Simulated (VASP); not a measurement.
# MnAs (P6_3/mmc) in VASP: single point with r2SCAN

Aim: the single point of MnAs with r2SCAN.

Program: VASP 6.6.1. These are calculated values, not measurements. Logs are shortened: lines on timing, memory, paths and dates and some standing lists are left out, and cuts for length are marked.

## 1. The cell of the first run

The structure is hexagonal, space group P6_3/mmc (No. 194). The conventional cell has a = 3.748 Å, b = 3.748 Å, c = 5.716 Å, α = 90.00°, β = 90.00°, γ = 120.00°. Mn (site symmetry -3m) has 6 As at 2.59 Å and 2 Mn at 2.86 Å within 3.4 Å. As (site symmetry -6m2) has 6 Mn at 2.59 Å within 3.4 Å.

## 2. Single point, r2SCAN

POSCAR reads:

```
MnAs
1.0
    3.7481282051      0.0000000000      0.0000000000
   -1.8740641025      3.2459742422      0.0000000000
    0.0000000000      0.0000000000      5.7162631663
Mn As
2 2
Direct
    0.0000000000      0.0000000000      0.0000000000
    0.0000000000      0.0000000000      0.5000000000
    0.3333333333      0.6666666667      0.2500000000
    0.6666666667      0.3333333333      0.7500000000
```

INCAR.step1 reads:

```
ALGO = Normal ; EDIFF = 1E-4
ENCUT = 520 ; GGA = PE
ISMEAR = 0 ; LASPH = True
LCHARG = False ; LREAL = False
LWAVE = True ; NBANDS = 26
NELM = 100 ; PREC = Accurate
SIGMA = 0.05
```

INCAR.step2 reads:

```
ALGO = Normal ; EDIFF = 1E-6
ENCUT = 520 ; ISIF = 2
ISMEAR = 0 ; ISTART = 1
LASPH = True ; LCHARG = False
LMIXTAU = True ; LREAL = False
LWAVE = False ; METAGGA = R2SCAN
NBANDS = 26 ; NELM = 100
PREC = Accurate ; SIGMA = 0.05
```

KPOINTS reads:

```
k-points
0
Gamma
  12 12 8
```

Potentials or basis: VASP PAW PBE potentials, release 64 (Mn_pv, As).

Launch:

```
$ cat potpaw_PBE.64/Mn_pv/POTCAR potpaw_PBE.64/As/POTCAR > POTCAR
$ cp INCAR.step1 INCAR
$ mpirun -np 1 vasp_std > vasp.out
$ cp INCAR.step2 INCAR
$ mpirun -np 1 vasp_std > vasp.out
```

OUTCAR:

```text
EDIFF = 1E-6
   ENCUT = 520
   ISIF = 2
   ISMEAR = 0
   ISTART = 1
   LASPH = True
   LREAL = False
   METAGGA = R2SCAN
   NELM = 100
   PREC = Accurate

 ion  position               nearest neighbor table
   1  0.000  0.000  0.000-   3 2.59   4 2.59   3 2.59   4 2.59   4 2.59   3 2.59   2 2.86   2 2.86

   2  0.000  0.000  0.500-   3 2.59   4 2.59   3 2.59   4 2.59   4 2.59   3 2.59   1 2.86   1 2.86

   3  0.333  0.667  0.250-   1 2.59   2 2.59   1 2.59   2 2.59   1 2.59   2 2.59
   4  0.667  0.333  0.750-   1 2.59   2 2.59   1 2.59   2 2.59   1 2.59   2 2.59

  LATTYP: Found a hexagonal cell.
 ALAT       =     3.7481282051
 C/A-ratio  =     1.5250980899

  Lattice vectors:

 A1 = (   3.7481282051,   0.0000000000,   0.0000000000)
 A2 = (  -1.8740641025,   3.2459742422,   0.0000000000)
 A3 = (   0.0000000000,   0.0000000000,   5.7162631663)

Analysis of symmetry for initial positions (statically):
=====================================================================
 Subroutine PRICEL returns:
 Original cell was already a primitive cell.

 Routine SETGRP: Setting up the symmetry group for a
 hexagonal supercell.

 Subroutine GETGRP returns: Found 24 space group operations
 (whereof 12 operations were pure point group operations)
 out of a pool of 24 trial point group operations.

The static configuration has the point symmetry D_3d.
 The point group associated with its full space group is D_6h.

Analysis of symmetry for dynamics (positions and initial velocities):
=====================================================================
 Subroutine PRICEL returns:
 Original cell was already a primitive cell.

 Routine SETGRP: Setting up the symmetry group for a
 hexagonal supercell.

 Subroutine GETGRP returns: Found 24 space group operations
 (whereof 12 operations were pure point group operations)
 out of a pool of 24 trial point group operations.

The dynamic configuration has the point symmetry D_3d.
 The point group associated with its full space group is D_6h.

 Subroutine INISYM returns: Found 24 space group operations
 (whereof 12 operations are pure point group operations),
 and found     1 'primitive' translations

----------------------------------------------------------------------------------------

                                     Primitive cell

  volume of cell :      69.5459

  direct lattice vectors                    reciprocal lattice vectors
     3.748128205  0.000000000  0.000000000     0.266799839  0.154036959  0.000000000
    -1.874064102  3.245974242  0.000000000     0.000000000  0.308073917  0.000000000
     0.000000000  0.000000000  5.716263166     0.000000000  0.000000000  0.174939461

  length of vectors
     3.748128205  3.748128205  5.716263166     0.308073917  0.308073917  0.174939461

  position of ions in fractional coordinates (direct lattice)
     0.000000000  0.000000000  0.000000000
     0.000000000  0.000000000  0.500000000
     0.333333333  0.666666667  0.250000000
     0.666666667  0.333333333  0.750000000

  ion indices of the primitive-cell ions
   primitive index   ion index
                 1           1
                 2           2
                 3           3
                 4           4

----------------------------------------------------------------------------------------

 KPOINTS: k-points

Automatic generation of k-mesh.
 Grid dimensions read from file:
 generate k-points for:   12   12    8

 Generating k-lattice:

  Cartesian coordinates                     Fractional coordinates (reciprocal lattice)
     0.022233320  0.012836413  0.000000000     0.083333333  0.000000000  0.000000000
     0.000000000  0.025672826  0.000000000     0.000000000  0.083333333  0.000000000
     0.000000000  0.000000000  0.021867433     0.000000000  0.000000000  0.125000000

  Length of vectors
     0.025672826  0.025672826  0.021867433

  Shift w.r.t. Gamma in fractional coordinates (k-lattice)
     0.000000000  0.000000000  0.000000000

 Subroutine IBZKPT returns following result:
 ===========================================

 Found     95 irreducible k-points:

 Following reciprocal coordinates:
            Coordinates               Weight
  0.000000  0.000000  0.000000      1.000000
  0.083333 -0.000000  0.000000      6.000000
  0.166667 -0.000000  0.000000      6.000000
  0.250000  0.000000  0.000000      6.000000
  0.333333  0.000000  0.000000      6.000000
  0.416667  0.000000  0.000000      6.000000
[... 16 lines left out ...]
  0.250000  0.000000  0.125000     12.000000
  0.333333  0.000000  0.125000     12.000000
 [... further k-points ...]
   k-points           NKPTS =     95   k-points in BZ     NKDIM =     95   number of bands    NBANDS=     26
   number of dos      NEDOS =    301   number of ions     NIONS =      4
   total plane-waves  NPLWV =  37632
   dimension x,y,z NGX =    28 NGY =   28 NGZ =   48
   dimension x,y,z NGXF=    56 NGYF=   56 NGZF=   96
   ions per type =               2   2
   NGX,Y,Z   is equivalent  to a cutoff of  12.42, 12.42, 13.96 a.u.
   NGXF,Y,Z  is equivalent  to a cutoff of  24.84, 24.84, 27.92 a.u.
 SYSTEM =  unknown system
   PREC   = accura    normal or accurate (medium, high low for compatibility)
   ISTART =      1    job   : 0-new  1-cont  2-samecut
   ICHARG =      0    charge: 1-file 2-atom 10-const
   ISPIN  =      1    spin polarized calculation?
   LNONCOLLINEAR =      F non collinear calculations
   LSORBIT =      F    spin-orbit coupling
   LASPH  =      T    aspherical Exc in radial PAW
   ENCUT  =  520.0 eV  38.22 Ry    6.18 a.u.   6.97  6.97 10.63*2*pi/ulx,y,z
   NELM   =    100;   NELMIN=  2; NELMDL=  0     # of ELM steps
   EDIFF  = 0.1E-05   stopping-criterion for ELM
   LREAL  =      F    real-space projection
   EDIFFG = 0.1E-04   stopping-criterion for IOM
   NSW    =      0    number of steps for IOM
   IBRION =     -1    ionic relax: 0-MD 1-quasi-New 2-CG
   NFREE  =      0    steps in history (QN), initial steepest desc. (CG)
   ISIF   =      2    stress and relaxation
   ISYM   =      2    0-nonsym 1-usesym 2-fastsym
   POTIM  = 0.5000    time-step for ionic-motion
   TEBEG  =    0.0;   TEEND  =   0.0 temperature during run
   PSTRESS=    0.0 pullay stress
   NELECT =      36.0000    total number of electrons
   NUPDOWN=      -1.0000    fix difference up-down
   EMIN   =  10.00;   EMAX   =-10.00  energy-range for DOS
   EFERMI =   0.00;   METHOD = LEGACY
   ISMEAR =     0;   SIGMA  =   0.05  broadening in eV -4-tet -1-fermi 0-gaus
   EFERMI_NEDOS =   21; number of points for ismear=-14 and -15
   IALGO  =     38    algorithm
   IMIX   =      4    mixing-type and parameters
     AMIX     =   0.40;   BMIX     =  1.00
     AMIX_MAG =   1.60;   BMIX_MAG =  1.00
  volume/ion in A,a.u.               =      17.39       117.33
  Fermi-wavevector in a.u.,A,eV,Ry     =   1.314473  2.483994 23.508690  1.727840
  Thomas-Fermi vector in A             =   2.444724
   LORBIT       =      0    0 simple, 1 ext, 2 COOP (PROOUT), +10 PAW based schemes
   METAGGA = R2SCAN    functional components
   LHFCALC =     F    Hartree Fock is set to
   AEXX    =    0.0000 exact exchange contribution
   IVDW    =     0    specifies the selected vdW correction
   LEPSILON=     F    determine dielectric tensor
   LRPA    =     F    only Hartree local field effects (RPA)
 non-spin polarized calculation
 Gauss-broadening in eV      SIGMA  =   0.05
  energy-cutoff  :      520.00
  volume of cell :       69.55
 maximum number of plane-waves:      1896
 NGX is ok and might be reduce to    28
   NGX = 13   NGY = 13   NGZ = 21

 number of electron      36.0000004 magnetization

 Free energy of the ion-electron system (eV)
  ---------------------------------------------------
  ext. energy  EPLUGINS =         0.00000000
  ---------------------------------------------------
  free energy    TOTEN  =       -57.02267794 eV

  energy without entropy =      -57.00960038  energy(sigma->0) =      -57.01613916

 E-fermi :   5.8827     XC(G=0): -11.7574

 val. band max:        5.8814545530   @ k =   0.2500   0.1667   0.0000
 cond. band min:       5.8827434619   @ k =   0.5000   0.0000   0.3750
 fundamental gap:      0.0012889089
 Fermi energy:         5.8826706654

 k-point     1 :       0.0000    0.0000    0.0000
  band No.  band energies     occupation
      1     -43.7505      2.00000
      2     -43.6488      2.00000
      3     -43.5329      2.00000
      4     -43.5327      2.00000
      5     -43.5226      2.00000
      6     -43.5224      2.00000
[... 18 lines left out ...]
     25      10.5533      0.00000
     26      12.0503      0.00000

 k-point     2 :       0.0833   -0.0000    0.0000
  band No.  band energies     occupation
      1     -43.7504      2.00000
      2     -43.6488      2.00000
      3     -43.5333      2.00000
      4     -43.5329      2.00000
      5     -43.5229      2.00000
      6     -43.5225      2.00000
[... 18 lines left out ...]
     25      11.3011      0.00000
     26      12.5620      0.00000

 k-point     3 :       0.1667   -0.0000    0.0000
  band No.  band energies     occupation
      1     -43.7501      2.00000
      2     -43.6486      2.00000
      3     -43.5347      2.00000
      4     -43.5332      2.00000
      5     -43.5241      2.00000
      6     -43.5228      2.00000
[... 18 lines left out ...]
     25      11.8547      0.00000
     26      13.4646      0.00000

 k-point     4 :       0.2500    0.0000    0.0000
  band No.  band energies     occupation
      1     -43.7498      2.00000
      2     -43.6484      2.00000
      3     -43.5365      2.00000
      4     -43.5337      2.00000
      5     -43.5256      2.00000
      6     -43.5232      2.00000
[... 18 lines left out ...]
     25      11.8172      0.00000
     26      13.2296      0.00000

 k-point     5 :       0.3333    0.0000    0.0000
  band No.  band energies     occupation
      1     -43.7494      2.00000
      2     -43.6483      2.00000
      3     -43.5383      2.00000
      4     -43.5342      2.00000
      5     -43.5272      2.00000
      6     -43.5235      2.00000
[... 18 lines left out ...]
     25      11.6709      0.00000
     26      12.6761      0.00000

 k-point     6 :       0.4167    0.0000    0.0000
  band No.  band energies     occupation
      1     -43.7491      2.00000
      2     -43.6481      2.00000
      3     -43.5396      2.00000
      4     -43.5345      2.00000
      5     -43.5284      2.00000
      6     -43.5238      2.00000
[... 427 lines left out ...]
 k-point    21 :       0.0833   -0.0000    0.1250
  band No.  band energies     occupation
      1     -43.7465      2.00000
      2     -43.6527      2.00000
      3     -43.5329      2.00000
      4     -43.5325      2.00000
      5     -43.5233      2.00000
      6     -43.5229      2.00000
[... 18 lines left out ...]
     25      11.4145      0.00000
     26      12.8162      0.00000

 k-point    22 :       0.1667   -0.0000    0.1250
  band No.  band energies     occupation
      1     -43.7463      2.00000
      2     -43.6525      2.00000
      3     -43.5343      2.00000
      4     -43.5328      2.00000
      5     -43.5245      2.00000
      6     -43.5232      2.00000
[... 18 lines left out ...]
     25      11.9803      0.00000
     26      13.2142      0.00000

 k-point    23 :       0.2500    0.0000    0.1250
  band No.  band energies     occupation
      1     -43.7459      2.00000
      2     -43.6523      2.00000
      3     -43.5361      2.00000
      4     -43.5333      2.00000
      5     -43.5261      2.00000
      6     -43.5236      2.00000
[... 18 lines left out ...]
     25      11.8894      0.00000
     26      12.4430      0.00000

 k-point    24 :       0.3333    0.0000    0.1250
  band No.  band energies     occupation
      1     -43.7456      2.00000
      2     -43.6521      2.00000
      3     -43.5379      2.00000
      4     -43.5338      2.00000
      5     -43.5276      2.00000
      6     -43.5239      2.00000
[... 18 lines left out ...]
     25      11.4695      0.00000
     26      12.0931      0.00000

 [... further k-points ...]
[... 5 lines left out ...]
  --------------------------------------------------------------------------------------
  -------------------------------------------------------------------------------------
  Total       -9.9163178     -9.9163178    -10.3511044     -0.0000000     -0.0000000      0.0000000
  in kB     -228.4490185   -228.4490185   -238.4654965     -0.0000000     -0.0000000      0.0000000
  external PRESSURE =    -231.7878445 kB  Pullay stress =       0.0000000 kB

 VOLUME and BASIS-vectors are now :
 -----------------------------------------------------------------------------
  energy-cutoff  :      520.00
  volume of cell :       69.55
      direct lattice vectors                 reciprocal lattice vectors
     3.748128205  0.000000000  0.000000000     0.266799839  0.154036959  0.000000000
    -1.874064102  3.245974242  0.000000000     0.000000000  0.308073917  0.000000000
     0.000000000  0.000000000  5.716263166     0.000000000  0.000000000  0.174939461

 POSITION                                       TOTAL-FORCE (eV/Angst)
 -----------------------------------------------------------------------------------
      0.00000      0.00000      0.00000         0.000000      0.000000      0.000000
      0.00000      0.00000      2.85813        -0.000000      0.000000      0.000000
     -0.00000      2.16398      1.42907         0.000000      0.000000      0.000000
      1.87406      1.08199      4.28720        -0.000000      0.000000     -0.000000
 -----------------------------------------------------------------------------------
    total drift:                               -0.000000      0.000000      0.000000

  FREE ENERGIE OF THE ION-ELECTRON SYSTEM (eV)
  ---------------------------------------------------
  free  energy   TOTEN  =       -57.0226779393 eV

  energy  without entropy=      -57.0096003754  energy(sigma->0) =      -57.01613916
```

It took 7 min on 1 thread of AMD EPYC 7R13 (Zen 3), shared host; peak memory 0.27 GiB.

Results:

| Quantity | Value |
| --- | --- |
| Free energy | -57.0227 eV |
| Pressure | -23.2 GPa |
| Band gap on the k mesh | zero (bands 18 and 19 overlap by 0.20 eV) |

Stress tensor (GPa, compression positive):
```
-22.84   0.00   0.00
  0.00 -22.84   0.00
  0.00   0.00 -23.85
```

Caveat: the cell stands under tension; the PAW data sets were made with another functional, which shifts forces and pressure a little; the run has no spin polarisation.
